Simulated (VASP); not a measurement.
## Ca2C: single point with PBE

Crystal: Ca2C.

```
C Ca
1.0
     0.00000    3.12858    3.19115
     3.12858    0.00000    3.19115
     3.12858    3.12858    0.00000
C Ca
1 2
Direct
  0.00000 0.00000 0.00000
  0.25000 0.25000 0.25000
  0.75000 0.75000 0.75000
```

This cell differs from its parent crystal: uniaxial z strain +2.0%.

```
Program             : VASP 6.6.1
Task                : single point
Functional          : PBE
Potentials or basis : VASP PAW PBE potentials, release 64 (C, Ca_sv)
Cutoff              : 520 eV
k mesh              : 8 × 8 × 8
Occupations         : fermi-dirac, width 0.02 eV
Spin                : no spin polarisation
```

The pressure is -0.2 GPa and the band gap on the k mesh is 0.13 eV.

Stress tensor (GPa, compression positive):
```
 0.75  0.00  0.00
 0.00  0.75  0.00
 0.00  0.00 -2.00
```

Levels at points of the mesh, in eV from the valence-band top:
```tsv
k point	band 10	band 11	band 12	band 13	band 14	band 15
(0.00, 0.00, 0.00)	-1.11	-1.04	-1.04	0.70	1.83	1.83
(0.50, 0.00, 0.00)	-1.97	-0.47	-0.39	2.66	2.87	2.97
(0.50, 0.50, 0.00)	-2.08	0.00	0.00	0.13	2.52	2.57
(0.50, 0.00, 0.50)	-2.01	-0.09	-0.05	0.21	2.36	2.68
```

It took 2.6 min on 1 thread of AMD EPYC 7R43 64-Core Processor (Zen 3), on a shared host, peak memory 0.19 GiB.

Caveat: the cell differs from its parent crystal (uniaxial z strain +2.0%); the structure was generated, so it needn't be the stable form of Ca2C; semilocal functionals underestimate gaps, and a narrow one can read as zero. A k mesh can miss the band edges.
